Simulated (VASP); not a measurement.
**Ni16Ge16H (a cell with a defect): single point with PBE**

Ni16Ge16H (a cell with a defect):

```
CELL_PARAMETERS angstrom
-5.39407 3.48399 5.84461
5.39407 -3.48399 5.84461
5.39407 3.48399 -5.84461
ATOMIC_POSITIONS crystal
Ni 0.46383 0.09655 0.87320
Ni 0.45927 0.60268 0.37185
Ni 0.96278 0.09964 0.37501
Ni 0.96573 0.60008 0.87826
Ni 0.02434 0.39965 0.12016
Ni 0.03864 0.90587 0.63005
Ni 0.52471 0.40197 0.62047
Ni 0.52203 0.90533 0.11765
Ni 0.02228 0.40981 0.62490
Ni 0.02003 0.90913 0.12402
Ni 0.52632 0.41298 0.12884
Ni 0.52199 0.90655 0.62139
Ni 0.46373 0.09464 0.36965
Ni 0.46686 0.59199 0.87216
Ni 0.96750 0.09596 0.87307
Ni 0.95939 0.59164 0.36990
Ge 0.16306 0.39050 0.46918
Ge 0.16240 0.89134 0.96943
Ge 0.66075 0.38629 0.96625
Ge 0.68616 0.90337 0.47557
Ge 0.32360 0.11378 0.52752
Ge 0.32560 0.61391 0.02654
Ge 0.82537 0.11205 0.02815
Ge 0.82409 0.61509 0.53111
Ge 0.32880 0.30545 0.21987
Ge 0.32665 0.79845 0.71712
Ge 0.82647 0.30306 0.71824
Ge 0.82330 0.80350 0.21903
Ge 0.16791 0.20383 0.78079
Ge 0.14084 0.69281 0.26957
Ge 0.66228 0.20231 0.27641
Ge 0.66191 0.69785 0.77622
H 0.40811 0.84045 0.37489
```

* Program: VASP 6.6.1
* Task: single point
* Functional: PBE
* Potentials or basis: VASP PAW PBE potentials, release 64 (Ni, Ge_d, H)
* Cutoff: 520 eV
* k mesh: 3 × 2 × 3
* Occupations: methfessel-paxton, width 0.1 eV
* Spin: no spin polarisation

```yaml
Pressure: 1.4 GPa
Largest_force: 0.086 eV/Å
Band_gap_on_the_k_mesh: zero (an odd number of electrons rules out a gap without spin polarisation)
```

Forces on the atoms (eV/Å):
```
Ni   0.017  0.000 -0.005
Ni   0.011 -0.001  0.000
Ni   0.010 -0.002  0.000
Ni   0.009  0.004  0.001
Ni  -0.013 -0.001 -0.003
Ni  -0.008  0.008 -0.005
Ni   0.000 -0.002  0.002
Ni  -0.022 -0.004  0.000
Ni   0.013 -0.001 -0.002
Ni   0.006 -0.002  0.000
Ni   0.008  0.003 -0.006
Ni   0.064  0.057 -0.007
Ni  -0.006  0.006 -0.007
Ni  -0.007 -0.002  0.005
Ni  -0.007  0.001 -0.002
Ni  -0.004  0.007  0.000
Ge   0.003 -0.001  0.003
Ge  -0.006 -0.008  0.005
Ge   0.004  0.001  0.009
Ge   0.001 -0.003  0.006
Ge   0.005 -0.002 -0.001
Ge  -0.007 -0.003  0.003
Ge  -0.001 -0.002  0.002
Ge  -0.003 -0.001  0.002
Ge   0.002  0.000 -0.005
Ge  -0.011  0.001  0.000
Ge   0.005  0.003  0.000
Ge  -0.004  0.002 -0.008
Ge   0.000 -0.003  0.001
Ge  -0.010 -0.006 -0.003
Ge   0.002  0.000  0.006
Ge  -0.004 -0.003  0.000
H   -0.046 -0.046  0.009
```

Stress tensor (GPa, compression positive):
```
 1.63 -0.46 -0.28
-0.46  1.54 -0.09
-0.28 -0.09  1.10
```

Levels at points of the mesh, in eV from the Fermi level:
| k point | band 189 | band 190 | band 191 | band 192 | band 193 | band 194 | band 195 | band 196 |
| --- | --- | --- | --- | --- | --- | --- | --- | --- |
| (0.00, 0.00, 0.00) | -0.97 | -0.94 | 0.04 | 0.12 | 0.14 | 0.14 | 0.24 | 0.27 |
| (0.00, 0.50, 0.00) | -0.66 | -0.64 | -0.06 | 0.07 | 0.07 | 0.09 | 0.25 | 0.32 |

It took 9.5 min on 1 × NVIDIA H100 80GB with 1 thread of AMD EPYC 7R13 Processor (Zen 3) (shared host), peak memory 1.9 GiB.

Caveat: the k points lie up to 0.40 Å⁻¹ apart, too coarse for converged energies and pressures of a metal; an odd number of electrons without spin polarisation forces a metal; a magnetic or distorted state may lie lower. Spin polarisation is off, so any magnetic state and its effect on volume and gap are missing.
